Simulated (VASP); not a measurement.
# SiGe in VASP: single point with PBE+D3(BJ)

Aim: the single point of SiGe with PBE+D3(BJ).

Program: VASP 6.6.1. These are calculated values, not measurements. Logs are shortened: lines on timing, memory, paths and dates and some standing lists are left out, and cuts for length are marked.

**1. The cell of the first run**

The cell holds a slab with vacuum, 4 atoms: a = 3.921 Å, b = 3.921 Å, c = 18.676 Å, α = 90.00°, β = 90.00°, γ = 120.00°.

**2. Single point, PBE+D3(BJ) (layers slid over each other, then relaxed in part)**

The input, INCAR:

```
  PREC = Accurate
  ENCUT = 410
  EDIFF = 1E-6
  ISMEAR = 0
  SIGMA = 0.1
  LREAL = False
  LASPH = True
  NELM = 120
  ALGO = Normal
  ISIF = 2
  LWAVE = False
  LCHARG = True
  LDIPOL = True
  IDIPOL = 3
  DIPOL = 0.5 0.5 0.343
  GGA = PE
  IVDW = 12
  LELF = True
  LVHAR = True
  LVACPOTAV = True
  NBANDS = 26
  GGA_COMPAT = False
  NELMDL = -8
```

The input, KPOINTS:

```
Automatic mesh
0
Gamma
  9 9 1
```

The input, POSCAR:

```
SiGe
1.0
    3.9205607086      0.0000000000      0.0000000000
   -1.9602803543      3.3953051707      0.0000000000
    0.0000000000      0.0000000000     18.6764400429
Si Ge
2 2
Direct
    0.3333333333      0.6666666667      0.2821851092
    0.8333333333      0.6666666667      0.4455801417
    0.6666666667      0.3333333333      0.2409452760
    0.5000000000      1.0000000000      0.4030064246
```

Potentials or basis: VASP PAW PBE potentials, release 64 (Si, Ge_d).

Run with:

```bash
$ cat potpaw_PBE.64/Si/POTCAR potpaw_PBE.64/Ge_d/POTCAR > POTCAR
$ mpirun -np 1 vasp_std > vasp.out
```

OUTCAR:

```text
PREC = Accurate
   ENCUT = 410
   EDIFF = 1E-6
   ISMEAR = 0
   LREAL = False
   LASPH = True
   NELM = 120
   ISIF = 2
   GGA = PE
   IVDW = 12
   NELMDL = -8
 IVDW          = 12

 ion  position               nearest neighbor table
   1  0.333  0.667  0.282-   3 2.39   3 2.39   3 2.39   4 2.52
   2  0.833  0.667  0.446-   4 2.40   4 2.40   4 2.40
   3  0.667  0.333  0.241-   1 2.39   1 2.39   1 2.39
   4  0.500  0.000  0.403-   2 2.40   2 2.40   2 2.40   1 2.52

  LATTYP: Found a hexagonal cell.
 ALAT       =     3.9205607086
 C/A-ratio  =     4.7637165781

  Lattice vectors:

 A1 = (   3.9205607086,   0.0000000000,   0.0000000000)
 A2 = (  -1.9602803543,   3.3953051707,   0.0000000000)
 A3 = (   0.0000000000,   0.0000000000,  18.6764400429)

Analysis of symmetry for initial positions (statically):
=====================================================================
 Subroutine PRICEL returns:
 Original cell was already a primitive cell.

 Routine SETGRP: Setting up the symmetry group for a
 hexagonal supercell.

 Subroutine GETGRP returns: Found  2 space group operations
 (whereof  2 operations were pure point group operations)
 out of a pool of 24 trial point group operations.

The static configuration has the point symmetry C_1h.

Analysis of symmetry for dynamics (positions and initial velocities):
=====================================================================
 Subroutine PRICEL returns:
 Original cell was already a primitive cell.

 Routine SETGRP: Setting up the symmetry group for a
 hexagonal supercell.

 Subroutine GETGRP returns: Found  2 space group operations
 (whereof  2 operations were pure point group operations)
 out of a pool of 24 trial point group operations.

The dynamic configuration has the point symmetry C_1h.

 Subroutine INISYM returns: Found  2 space group operations
 (whereof  2 operations are pure point group operations),
 and found     1 'primitive' translations

----------------------------------------------------------------------------------------

                                     Primitive cell

  volume of cell :     248.6114

  direct lattice vectors                    reciprocal lattice vectors
     3.920560709  0.000000000  0.000000000     0.255065557  0.147262168  0.000000000
    -1.960280354  3.395305171  0.000000000     0.000000000  0.294524336  0.000000000
     0.000000000  0.000000000 18.676440043     0.000000000  0.000000000  0.053543395

  length of vectors
     3.920560709  3.920560709 18.676440043     0.294524336  0.294524336  0.053543395

  position of ions in fractional coordinates (direct lattice)
     0.333333333  0.666666667  0.282185109
     0.833333333  0.666666667  0.445580142
     0.666666667  0.333333333  0.240945276
     0.500000000  0.000000000  0.403006425

  ion indices of the primitive-cell ions
   primitive index   ion index
                 1           1
                 2           2
                 3           3
                 4           4

----------------------------------------------------------------------------------------

 KPOINTS: Automatic mesh

Automatic generation of k-mesh.
 Grid dimensions read from file:
 generate k-points for:    9    9    1

 Generating k-lattice:

  Cartesian coordinates                     Fractional coordinates (reciprocal lattice)
     0.028340617  0.016362463  0.000000000     0.111111111  0.000000000  0.000000000
     0.000000000  0.032724926  0.000000000     0.000000000  0.111111111  0.000000000
     0.000000000  0.000000000  0.053543395     0.000000000  0.000000000  1.000000000

  Length of vectors
     0.032724926  0.032724926  0.053543395

  Shift w.r.t. Gamma in fractional coordinates (k-lattice)
     0.000000000  0.000000000  0.000000000

 Subroutine IBZKPT returns following result:
 ===========================================

 Found     25 irreducible k-points:

 Following reciprocal coordinates:
            Coordinates               Weight
  0.000000  0.000000  0.000000      1.000000
  0.111111 -0.000000  0.000000      4.000000
  0.000000  0.111111  0.000000      2.000000
  0.222222 -0.000000  0.000000      4.000000
  0.000000  0.222222  0.000000      2.000000
  0.333333  0.000000  0.000000      4.000000
[... 16 lines left out ...]
 -0.222222 -0.444444  0.000000      4.000000
  0.444444  0.333333  0.000000      4.000000
   k-points           NKPTS =     25   k-points in BZ     NKDIM =     25   number of bands    NBANDS=     26
   number of dos      NEDOS =    301   number of ions     NIONS =      4
   total plane-waves  NPLWV =  98784
   dimension x,y,z NGX =    28 NGY =   28 NGZ =  126
   dimension x,y,z NGXF=    56 NGYF=   56 NGZF=  252
   ions per type =               2   2
   NGX,Y,Z   is equivalent  to a cutoff of  11.87, 11.87, 11.22 a.u.
   NGXF,Y,Z  is equivalent  to a cutoff of  23.75, 23.75, 22.43 a.u.
 SYSTEM =  unknown system
   PREC   = accura    normal or accurate (medium, high low for compatibility)
   ISTART =      0    job   : 0-new  1-cont  2-samecut
   ICHARG =      2    charge: 1-file 2-atom 10-const
   ISPIN  =      1    spin polarized calculation?
   LNONCOLLINEAR =      F non collinear calculations
   LSORBIT =      F    spin-orbit coupling
   LASPH  =      T    aspherical Exc in radial PAW
   ENCUT  =  410.0 eV  30.13 Ry    5.49 a.u.   6.47  6.47 30.83*2*pi/ulx,y,z
   NELM   =    120;   NELMIN=  2; NELMDL= -8     # of ELM steps
   EDIFF  = 0.1E-05   stopping-criterion for ELM
   LREAL  =      F    real-space projection
   EDIFFG = 0.1E-04   stopping-criterion for IOM
   NSW    =      0    number of steps for IOM
   IBRION =     -1    ionic relax: 0-MD 1-quasi-New 2-CG
   NFREE  =      0    steps in history (QN), initial steepest desc. (CG)
   ISIF   =      2    stress and relaxation
   ISYM   =      2    0-nonsym 1-usesym 2-fastsym
   POTIM  = 0.5000    time-step for ionic-motion
   TEBEG  =    0.0;   TEEND  =   0.0 temperature during run
   PSTRESS=    0.0 pullay stress
   NELECT =      36.0000    total number of electrons
   NUPDOWN=      -1.0000    fix difference up-down
   EMIN   =  10.00;   EMAX   =-10.00  energy-range for DOS
   EFERMI =   0.00;   METHOD = LEGACY
   ISMEAR =     0;   SIGMA  =   0.10  broadening in eV -4-tet -1-fermi 0-gaus
   EFERMI_NEDOS =   21; number of points for ismear=-14 and -15
   IALGO  =     38    algorithm
   IMIX   =      4    mixing-type and parameters
     AMIX     =   0.40;   BMIX     =  1.00
     AMIX_MAG =   1.60;   BMIX_MAG =  1.00
  volume/ion in A,a.u.               =      62.15       419.43
  Fermi-wavevector in a.u.,A,eV,Ry     =   0.859677  1.624554 10.055311  0.739045
  Thomas-Fermi vector in A             =   1.977068
   LORBIT       =      0    0 simple, 1 ext, 2 COOP (PROOUT), +10 PAW based schemes
   GGA     = PE    functional components
   LHFCALC =     F    Hartree Fock is set to
   AEXX    =    0.0000 exact exchange contribution
   IVDW    =    12    specifies the selected vdW correction
   LEPSILON=     F    determine dielectric tensor
   LRPA    =     F    only Hartree local field effects (RPA)
 non-spin polarized calculation
 Gauss-broadening in eV      SIGMA  =   0.10
  energy-cutoff  :      410.00
  volume of cell :      248.61
 maximum number of plane-waves:      4741
 NGX is ok and might be reduce to    28
   NGX = 13   NGY = 13   NGZ = 61

 dipolmoment           0.000000      0.000000     -0.013137 electrons x Angstroem

 number of electron      35.9999991 magnetization

 dipolmoment           0.000000      0.000000      0.025234 electrons x Angstroem

 Free energy of the ion-electron system (eV)
  ---------------------------------------------------
  ext. energy  EPLUGINS =         0.00000000
  ---------------------------------------------------
  free energy    TOTEN  =       -17.88147980 eV

  energy without entropy =      -17.88141832  energy(sigma->0) =      -17.88144906

 E-fermi :  -1.1567     XC(G=0):  -4.0912

 val. band max:       -1.3534102423   @ k =  -0.4444   0.2222   0.0000
 cond. band min:      -0.9389619282   @ k =   0.3333   0.1111   0.0000
 fundamental gap:      0.4144483141
 Fermi energy:        -1.1566524935

 k-point     1 :       0.0000    0.0000    0.0000
  band No.  band energies     occupation
      1     -25.6050      2.00000
      2     -25.5838      2.00000
      3     -25.5778      2.00000
      4     -25.5715      2.00000
      5     -25.5552      2.00000
      6     -25.5502      2.00000
[... 18 lines left out ...]
     25       2.6281      0.00000
     26       3.0706      0.00000

 k-point     2 :       0.1111   -0.0000    0.0000
  band No.  band energies     occupation
      1     -25.6045      2.00000
      2     -25.5836      2.00000
      3     -25.5781      2.00000
      4     -25.5711      2.00000
      5     -25.5552      2.00000
      6     -25.5505      2.00000
[... 18 lines left out ...]
     25       2.9740      0.00000
     26       3.2424      0.00000

 k-point     3 :       0.0000    0.1111    0.0000
  band No.  band energies     occupation
      1     -25.6045      2.00000
      2     -25.5838      2.00000
      3     -25.5777      2.00000
      4     -25.5714      2.00000
      5     -25.5553      2.00000
      6     -25.5503      2.00000
[... 18 lines left out ...]
     25       3.1629      0.00000
     26       3.1935      0.00000

 k-point     4 :       0.2222   -0.0000    0.0000
  band No.  band energies     occupation
      1     -25.6032      2.00000
      2     -25.5834      2.00000
      3     -25.5790      2.00000
      4     -25.5701      2.00000
      5     -25.5552      2.00000
      6     -25.5514      2.00000
[... 18 lines left out ...]
     25       3.7543      0.00000
     26       4.0538      0.00000
[... 496 lines left out ...]
      1     -25.6003      2.00000
      2     -25.5841      2.00000
      3     -25.5798      2.00000
      4     -25.5681      2.00000
      5     -25.5555      2.00000
      6     -25.5524      2.00000
[... 18 lines left out ...]
     25       4.7621      0.00000
     26       5.3373      0.00000

 k-point    23 :      -0.2222   -0.4444    0.0000
  band No.  band energies     occupation
      1     -25.6006      2.00000
      2     -25.5847      2.00000
      3     -25.5786      2.00000
      4     -25.5690      2.00000
      5     -25.5553      2.00000
      6     -25.5518      2.00000
[... 18 lines left out ...]
     25       4.6896      0.00000
     26       5.4850      0.00000

 k-point    24 :       0.4444    0.3333    0.0000
  band No.  band energies     occupation
      1     -25.6001      2.00000
      2     -25.5836      2.00000
      3     -25.5806      2.00000
      4     -25.5676      2.00000
      5     -25.5554      2.00000
      6     -25.5529      2.00000
[... 18 lines left out ...]
     25       4.8946      0.00000
     26       5.3143      0.00000

 [... further k-points ...]

------------------------ aborting loop because EDIFF is reached ----------------------------------------

 Edisp (eV)   -0.96496

 E8    (eV) :    -0.4366

  FORCE on cell =-STRESS in cart. coord.  units (eV):
  Direction    XX          YY          ZZ          XY          YZ          ZX
  --------------------------------------------------------------------------------------
  -------------------------------------------------------------------------------------
  Total      -0.40412    -0.20732    -0.14139     0.00000     0.15785     0.00000
  in kB      -2.60433    -1.33605    -0.91120     0.00000     1.01727     0.00000
  external pressure =       -1.62 kB  Pullay stress =        0.00 kB

 VOLUME and BASIS-vectors are now :
 -----------------------------------------------------------------------------
  energy-cutoff  :      410.00
  volume of cell :      248.61
      direct lattice vectors                 reciprocal lattice vectors
     3.920560709  0.000000000  0.000000000     0.255065557  0.147262168  0.000000000
    -1.960280354  3.395305171  0.000000000     0.000000000  0.294524336  0.000000000
     0.000000000  0.000000000 18.676440043     0.000000000  0.000000000  0.053543395

 POSITION                                       TOTAL-FORCE (eV/Angst)
 -----------------------------------------------------------------------------------
     -0.00000      2.26354      5.27021        -0.000000     -0.002039     -0.004917
      1.96028      2.26354      8.32185        -0.000000      0.240135     -0.007601
      1.96028      1.13177      4.50000         0.000000      0.012610      0.006527
      1.96028      0.00000      7.52673        -0.000000     -0.250705      0.005991
 -----------------------------------------------------------------------------------
    total drift:                               -0.000002      0.000050      0.002958

  FREE ENERGIE OF THE ION-ELECTRON SYSTEM (eV)
  ---------------------------------------------------
  free  energy   TOTEN  =       -18.8464436340 eV

  energy  without entropy=      -18.8463821568  energy(sigma->0) =      -18.84641290

 vacuum level on the upper side and lower side of the slab         3.583         3.241
```

Run time: 3.4 min. Hardware: 1 thread of Intel Xeon (Emerald Rapids), shared host; peak memory 0.36 GiB.

Results:

```
Free energy                : -18.8464 eV
Largest force              : 0.251 eV/Å
Band gap on the k mesh     : 0.41 eV (least direct gap 0.58 eV)
Dispersion energy per atom : -0.241 eV
```

Forces in eV/Å, atoms in the order of the input:
```
Si   0.000 -0.002 -0.005
Si   0.000  0.240 -0.008
Ge   0.000  0.013  0.007
Ge   0.000 -0.251  0.006
```

Levels at points of the mesh, in eV from the valence-band top:
```csv
k point,band 14,band 15,band 16,band 17,band 18,band 19,band 20,band 21,band 22,band 23
"(0.00, 0.00, 0.00)",-1.59,-0.72,-0.69,-0.55,-0.22,1.44,1.81,2.04,3.26,3.49
```

Caveat: the cell differs from its parent crystal (layers slid over each other, then relaxed in part); semilocal functionals underestimate gaps, and a narrow one can read as zero.
